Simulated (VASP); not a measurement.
A run of VASP 6.6.1:

Contents of INCAR:

```
PREC     = Accurate       # precision mode
ENCUT    = 500            # plane-wave cutoff, eV
EDIFF    = 1E-6           # SCF threshold, eV
ISMEAR   = 0              # smearing method
SIGMA    = 0.05           # smearing width, eV
LREAL    = F              # projectors in reciprocal space
LASPH    = T              # aspherical terms in the spheres
NELM     = 120            # most SCF steps
ALGO     = Normal         # electronic algorithm
ISIF     = 2              # what is computed and relaxed
LWAVE    = F              # write WAVECAR
LCHARG   = T              # write CHGCAR
GGA      = PE             # functional
LELF     = T              # ELF
LVHAR    = T            
NBANDS   = 15             # bands
GGA_COMPAT= F
```

File KPOINTS:

```
Automatic mesh
0
Gamma
  5 5 5
```

Contents of POSCAR:

```
CsBr
1.0
    4.1839133214      0.0000000000      0.0000000000
    0.0000000000      4.1839133214      0.0000000000
    0.0000000000      0.0000000000      4.4977068205
Cs Br
1 1
Direct
    0.0000000000      0.0000000000      0.0000000000
    0.5000000000      0.5000000000      0.5000000000
```

Potentials or basis: VASP PAW PBE potentials, release 64 (Cs_sv, Br).

The run is started by

```bash
$ cat potpaw_PBE.64/Cs_sv/POTCAR potpaw_PBE.64/Br/POTCAR > POTCAR
$ mpirun -np 1 vasp_std > vasp.out
```

Hardware: 1 thread of Intel Xeon 8259CL, on a shared host.

Problem. Estimate the wall time of this run.

Solution. It took 22 s on 1 thread of Intel Xeon 8259CL, on a shared host, peak memory 0.19 GiB. Counts: scf iterations 13, k points 18.
